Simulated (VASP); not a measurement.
Wanted: the native input for a VASP 6.6.1 run.

| Property | Result |
| --- | --- |
| Task | single point |
| Functional | PBE-based global hybrid with 30 % exact exchange |
| Potentials or basis | VASP PAW PBE potentials, release 64 (B, P) |
| Cutoff | 420 eV |
| k mesh | 3 × 3 × 3, shifted |
| Occupations | gaussian, width 0.01 eV |
| Spin | no spin polarisation |
| Dipole correction | no |
| Grid for exact exchange (PRECFOCK) | Normal |
| Share of exact exchange | 0.3 |
| Further INCAR settings | ALGO = Normal; EDIFF = 1e-06; NBANDS = 11; ISYM = 0 |

BP:

```
B P
1.0
     0.00000    2.26900    2.26900
     2.26900    0.00000    2.26900
     2.26900    2.26900    0.00000
B P
1 1
Direct
  0.00000 0.00000 0.00000
  0.25000 0.25000 0.25000
```

These files were run (other wordings do the same):

POSCAR

```
BP
1.0
    0.0000000000      2.2690000000      2.2690000000
    2.2690000000      0.0000000000      2.2690000000
    2.2690000000      2.2690000000      0.0000000000
B P
1 1
Direct
    0.0000000000      0.0000000000      0.0000000000
    0.2500000000      0.2500000000      0.2500000000
```

INCAR.step1

```
ALGO = Normal ; EDIFF = 1E-5
ENCUT = 420 ; GGA = PE
GGA_COMPAT = False ; ISIF = 2
ISMEAR = 0 ; ISYM = 0
LASPH = True ; LREAL = False
LWAVE = True ; NBANDS = 11
NELM = 120 ; PREC = Accurate
SIGMA = 0.01
```

INCAR.step2

```
AEXX = 0.3 ; ALGO = Normal
EDIFF = 1E-6 ; ENCUT = 420
GGA = PE ; GGA_COMPAT = False
ISIF = 2 ; ISMEAR = 0
ISTART = 1 ; ISYM = 0
LASPH = True ; LCHARG = True
LELF = True ; LHFCALC = True
LREAL = False ; LVHAR = True
LWAVE = False ; NBANDS = 11
NELM = 120 ; PREC = Accurate
PRECFOCK = Normal ; SIGMA = 0.01
```

KPOINTS

```
Automatic mesh
0
Gamma
  3 3 3
  0.5 0.5 0.5
```

Potentials or basis: VASP PAW PBE potentials, release 64 (B, P).

Command:

```console
$ cat potpaw_PBE.64/B/POTCAR potpaw_PBE.64/P/POTCAR > POTCAR
$ cp INCAR.step1 INCAR
$ mpirun -np 1 vasp_std > vasp.out
$ cp INCAR.step2 INCAR
$ mpirun -np 1 vasp_std > vasp.out
```

It gave:

```
Pressure               : -2.9 GPa
Band gap on the k mesh : 4.47 eV (least direct gap 6.79 eV)
```

Caveat: the k points lie up to 0.80 Å⁻¹ apart; the PAW data sets were made with another functional, which shifts forces and pressure a little; a shifted mesh leaves out Γ, where band edges can lie.

It took 14 min on 1 thread of Intel Xeon 8481C, on a shared host, peak memory 0.14 GiB.
